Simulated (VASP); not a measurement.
Write the native input for VASP 6.6.1 that does the following.

```
Task                   : single point
Functional             : PBE
Potentials or basis    : VASP PAW PBE potentials, release 64 (Ga_d, Se)
Cutoff                 : 500 eV
k mesh                 : 4 × 4 × 4
Occupations            : gaussian, width 0.2 eV
Spin                   : no spin polarisation
Dipole correction      : no
Further INCAR settings : ALGO = Normal; EDIFF = 1e-06; NBANDS = 26
```

The structure of GaSe4 lies in POSCAR:

```
GaSe4
1.0
   -4.2342820359      4.2342820359      2.6430125647
    4.2342820359     -4.2342820359      2.6430125647
    4.2342820359      4.2342820359     -2.6430125647
Ga Se
1 4
Direct
    0.5656852749      0.5656852749      0.0000000000
    0.2268415795      0.2268415795      0.2969089265
    0.9299326530      0.9299326530      0.7030910735
    0.2268415795      0.9299326530      0.0000000000
    0.9299326530      0.2268415795      0.0000000000
```

The cell was generated, and may not be a known phase.

The input as run:

INCAR

```
SYSTEM = GaSe4
PREC = Accurate ; ENCUT = 500
EDIFF = 1E-6 ; ISMEAR = 0
SIGMA = 0.2 ; LREAL = .FALSE.
LASPH = .TRUE. ; NELM = 120
ALGO = Normal ; ISIF = 2
LWAVE = .FALSE. ; LCHARG = .FALSE.
GGA = PE ; NBANDS = 26
GGA_COMPAT = .FALSE.
```

KPOINTS

```
Automatic mesh
0
G
  4 4 4
  0 0 0
```

Potentials or basis: VASP PAW PBE potentials, release 64 (Ga_d, Se).

Run with:

```console
$ cat potpaw_PBE.64/Ga_d/POTCAR potpaw_PBE.64/Se/POTCAR > POTCAR
$ mpirun -np 1 vasp_std > vasp.out
```

Results of the run:

```
Pressure               : 0.0 GPa
Largest force          : 0.052 eV/Å
Band gap on the k mesh : zero (an odd number of electrons rules out a gap without spin polarisation)
```

Caveat: an odd number of electrons without spin polarisation forces a metal; a magnetic or distorted state may lie lower.

Run time: 73 s on 1 thread of Intel Xeon 8481C, with other jobs on the host, peak memory 0.33 GiB.
